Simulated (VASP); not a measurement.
## SbW2: single point with PBE

SbW2:

```
CELL_PARAMETERS angstrom
0.00000 3.16345 3.16345
3.16345 0.00000 3.16345
3.16345 3.16345 0.00000
ATOMIC_POSITIONS crystal
Sb 0.50000 0.50000 0.50000
W 0.25000 0.25000 0.25000
W 0.75000 0.75000 0.75000
```

The cell was generated, and may not be a known phase.

```json
{"Program": "VASP 6.6.1", "Task": "single point", "Functional": "PBE", "Potentials or basis": "VASP PAW PBE potentials, release 64 (Sb, W_sv)", "Cutoff": "500 eV", "k mesh": "6 × 6 × 6", "Occupations": "gaussian, width 0.1 eV", "Spin": "no spin polarisation"}
```

| Quantity | Value |
| --- | --- |
| Pressure | -4.7 GPa |
| Band gap on the k mesh | zero (an odd number of electrons rules out a gap without spin polarisation) |

Levels at points of the mesh, in eV from the Fermi level:
```tsv
k point	band 12	band 13	band 14	band 15	band 16	band 17	band 18	band 19	band 20	band 21
(0.00, 0.00, 0.00)	-4.93	-2.95	-2.95	0.68	1.55	1.55	1.55	3.34	3.34	4.36
(0.50, 0.00, 0.00)	-4.14	-1.42	-1.42	-0.88	-0.88	-0.48	-0.48	-0.34	-0.34	4.06
(0.50, 0.50, 0.00)	-3.32	-2.94	-2.68	-2.41	0.05	0.05	0.37	0.37	1.69	3.16
```

Wall time 26 s on 1 thread of Intel(R) Xeon(R) Processor (Emerald Rapids), on a shared host, peak memory 0.2 GiB.

Caveat: the cell stands under tension; spin-orbit coupling is left out, which moves the levels of the heavy elements.
